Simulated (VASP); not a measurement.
# BAs (F-43m) in VASP: a series of runs, part 2 of 2

VASP 6.6.1. Earlier steps stand in the parts before.

### 3 Relaxation of cell and atoms, LDA

This run uses another cell than the first one, of 13.25 Å³/atom.

Input file INCAR:

```
PREC = Accurate
ENCUT = 500
EDIFF = 1E-7
ISMEAR = 0
SIGMA = 0.01
LREAL = F
LASPH = T
NELM = 120
ALGO = Normal
ISIF = 3
LWAVE = F
LCHARG = F
IBRION = 2
NSW = 80
EDIFFG = -0.001
GGA_COMPAT = F
NELMIN = 4
```

Input file KPOINTS:

```
regular mesh
0
Gamma
  12 12 12
```

Input file POSCAR:

```
BAs
1.0
    0.0000000000      2.3661934107      2.3661934107
    2.3661934107      0.0000000000      2.3661934107
    2.3661934107      2.3661934107      0.0000000000
B As
1 1
Direct
    0.0000000000      0.0000000000      0.0000000000
    0.2500000000      0.2500000000      0.2500000000
```

Potentials or basis: VASP PAW LDA potentials, release 64 (B, As).

Launch:

```console
cat potpaw_LDA.64/B/POTCAR potpaw_LDA.64/As/POTCAR > POTCAR
mpirun -np 1 vasp_std > vasp.out
```

Run time: 6.5 s. Hardware: 1 thread of Intel Xeon 8481C, shared host; peak memory 0.14 GiB.

Results (log left out):

| Property | Result |
| --- | --- |
| Free energy | -12.9265 eV |
| Relaxed volume | 13.33 Å³/atom |
| Relaxed cell | a = 3.353 Å, b = 3.353 Å, c = 3.353 Å, α = 60.00°, β = 60.00°, γ = 60.00° |
| Space group after relaxing (to 0.1 Å) | F-43m (No. 216) |
| Energy gained by relaxing | 0.2 meV/atom |
| Ionic steps | 3 |
| Pressure after relaxing | 0.0 GPa |
| Band gap on the k mesh | 1.11 eV (least direct gap 3.28 eV) |

Step by step:
| step | energy change (eV) | largest force (eV/Å) | pressure (GPa) | volume (Å³) |
| --- | --- | --- | --- | --- |
| 1 | 0.0000 | 0.0000 | 0.94 | 26.50 |
| 2 | -0.0002 | 0.0000 | -0.72 | 26.80 |
| 3 | -0.0005 | 0.0000 | 0.00 | 26.66 |

Final structure:
```
B As
1.0
     0.00000    2.37118    2.37118
     2.37118    0.00000    2.37118
     2.37118    2.37118    0.00000
B As
1 1
Direct
  0.00000 0.00000 0.00000
  0.25000 0.25000 0.25000
```

Levels at points of the mesh, in eV from the valence-band top:
```tsv
k point	band 2	band 3	band 4	band 5	band 6	band 7
(0.00, 0.00, 0.00)	0.00	0.00	0.00	3.28	3.28	3.28
(0.50, 0.00, 0.00)	-8.92	-1.85	-1.85	2.82	4.78	4.78
(0.50, 0.50, 0.00)	-8.55	-4.17	-4.17	1.32	1.39	11.44
```

A k mesh can miss the band edges.

### 4 Single point, LDA (14.44 Å³/atom)

This run uses another cell than the first one, of 14.44 Å³/atom.

Input file INCAR:

```
SYSTEM = BAs
ALGO     = Normal         ! electronic algorithm
EDIFF    = 1E-6           ! SCF threshold, eV
ENCUT    = 500            ! plane-wave cutoff, eV
GGA_COMPAT= .False.      
ISIF     = 2              ! what is computed and relaxed
ISMEAR   = 0              ! smearing method
LASPH    = .True.         ! aspherical terms in the spheres
LCHARG   = .False.        ! write CHGCAR
LREAL    = .False.        ! projectors in reciprocal space
LWAVE    = .False.        ! write WAVECAR
NBANDS   = 11             ! bands
NELM     = 120            ! most SCF steps
PREC     = Accurate       ! precision mode
SIGMA    = 0.02           ! smearing width, eV
```

Input file KPOINTS:

```
k-points
0
Gamma
  10 10 10
  0 0 0
```

Input file POSCAR:

```
BAs
1.0
    0.0000000000      2.4351501324      2.4351501324
    2.4351501324      0.0000000000      2.4351501324
    2.4351501324      2.4351501324      0.0000000000
B As
1 1
Direct
    0.0000000000      0.0000000000      0.0000000000
    0.2500000000      0.2500000000      0.2500000000
```

Potentials or basis: VASP PAW LDA potentials, release 64 (B, As).

Launch:

```console
cat potpaw_LDA.64/B/POTCAR potpaw_LDA.64/As/POTCAR > POTCAR
mpirun -np 1 vasp_std > vasp.out
```

OUTCAR:

```text
SYSTEM = BAs
   EDIFF = 1E-6
   ENCUT = 500
   ISIF = 2
   ISMEAR = 0
   LASPH = .True.
   LREAL = .False.
   NELM = 120
   PREC = Accurate

 ion  position               nearest neighbor table
   1  0.000  0.000  0.000-   2 2.11   2 2.11   2 2.11   2 2.11
   2  0.250  0.250  0.250-   1 2.11   1 2.11   1 2.11   1 2.11

  LATTYP: Found a face centered cubic cell.
 ALAT       =     4.8703002648

  Lattice vectors:

 A1 = (   0.0000000000,   2.4351501324,   2.4351501324)
[... 523 lines left out ...]
------------------------ aborting loop because EDIFF is reached ----------------------------------------

  FORCE on cell =-STRESS in cart. coord.  units (eV):
  Direction    XX          YY          ZZ          XY          YZ          ZX
  --------------------------------------------------------------------------------------
  -------------------------------------------------------------------------------------
  Total       -1.8015351     -1.8015351     -1.8015351      0.0000000      0.0000000      0.0000000
  in kB      -99.9415501    -99.9415501    -99.9415501      0.0000000      0.0000000      0.0000000
  external PRESSURE =     -99.9415501 kB  Pullay stress =       0.0000000 kB

 VOLUME and BASIS-vectors are now :
 -----------------------------------------------------------------------------
  energy-cutoff  :      500.00
  volume of cell :       28.88
      direct lattice vectors                 reciprocal lattice vectors
     0.000000000  2.435150132  2.435150132    -0.205326149  0.205326149  0.205326149
     2.435150132  0.000000000  2.435150132     0.205326149 -0.205326149  0.205326149
     2.435150132  2.435150132  0.000000000     0.205326149  0.205326149 -0.205326149

 POSITION                                       TOTAL-FORCE (eV/Angst)
 -----------------------------------------------------------------------------------
      0.00000      0.00000      0.00000        -0.000000     -0.000000     -0.000000
      1.21758      1.21758      1.21758         0.000000      0.000000      0.000000
 -----------------------------------------------------------------------------------
    total drift:                               -0.000000     -0.000000     -0.000000

  FREE ENERGIE OF THE ION-ELECTRON SYSTEM (eV)
  ---------------------------------------------------
  free  energy   TOTEN  =       -12.8527355868 eV

  energy  without entropy=      -12.8527355868  energy(sigma->0) =      -12.85273559
```

Wall time 11 s (1 thread of Intel Xeon 8481C, shared host); peak memory 0.15 GiB.

What came out:

```
Free energy            : -12.8527 eV
Pressure               : -10.0 GPa
Band gap on the k mesh : 1.17 eV (least direct gap 3.18 eV)
```

Levels at points of the mesh, in eV from the valence-band top:
```csv
k point,band 2,band 3,band 4,band 5,band 6,band 7
"(0.00, 0.00, 0.00)",0.00,0.00,0.00,3.18,3.18,3.18
"(0.50, 0.00, 0.00)",-8.34,-1.72,-1.72,2.35,4.67,4.67
"(0.50, 0.50, 0.00)",-8.11,-3.84,-3.84,1.38,1.47,10.69
```

Caveat: the cell stands under tension. A hybrid or GW would open this gap; LDA tends to underestimate it.

### 5 Overview

| task | cell | k mesh | smearing | gap on the mesh (eV) | pressure (GPa) |
| --- | --- | --- | --- | --- | --- |
| single point | a = 3.412 Å, angles 60.0°, 2 atoms | 10 × 10 × 10 | gaussian 0.02 eV | 1.15 | -6.9 |
| relaxation of cell and atoms | relaxed from a = 3.346 Å, angles 60.0°, 2 atoms | 12 × 12 × 12 | gaussian 0.01 eV | 1.11 | 0.0 |
| single point | a = 3.444 Å, angles 60.0°, 2 atoms | 10 × 10 × 10 | gaussian 0.02 eV | 1.17 | -10.0 |

Alike in all rows: level LDA; potentials or basis VASP PAW LDA potentials, release 64 (B, As); no spin polarisation; cutoff (eV) 500.

Caveats: the cell stands under tension (at least some runs).

Absolute energies hang on the potentials; compare differences alone.
